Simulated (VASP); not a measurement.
Input of a VASP 6.6.1 run:

The input INCAR:

```
SYSTEM = SiNi3
  ALGO = Normal
  EDIFF = 1E-6
  ENCUT = 520
  GGA = PS
  ISIF = 2
  ISMEAR = -1
  ISPIN = 2
  LASPH = .TRUE.
  LCHARG = .FALSE.
  LMAXMIX = 4
  LORBIT = 11
  LREAL = .FALSE.
  LWAVE = .FALSE.
  MAGMOM = 1 1 1 0
  NBANDS = 29
  NELM = 150
  PREC = Accurate
  SIGMA = 0.05
```

Contents of KPOINTS:

```
k-points
0
G
  12 12 12
  0 0 0
```

Contents of POSCAR:

```
SiNi3
1.0
    1.2263027634      0.7080062305      7.3741167359
   -1.2263027634      0.7080062305      7.3741167359
    0.0000000000     -1.4160124611      7.3741167359
Ni Si
3 1
Direct
    0.2537094436      0.2537094436      0.2537094436
    0.5000000000      0.5000000000      0.5000000000
    0.7462905564      0.7462905564      0.7462905564
    0.0000000000      0.0000000000      0.0000000000
```

Potentials or basis: VASP PAW PBE potentials, release 64 (Ni, Si).

Run with:

```bash
$ cat potpaw_PBE.64/Ni/POTCAR potpaw_PBE.64/Si/POTCAR > POTCAR
$ mpirun -np 1 vasp_std > vasp.out
```

(1) Predict the band gap on the k mesh.

(2) What does it give for the pressure?

Results:

(1) zero (filled and empty bands overlap).

(2) 30.3 GPa.

Caveat: the cell stands under pressure; the moments typed at the start vanished in this run; the PAW data sets were made with another functional, which shifts forces and pressure a little.

The PBEsol single point behind this (4 atoms in its input) took 92 min of wall time on one MPI rank of Intel Xeon 8259CL. The host was shared, so the time is rough.
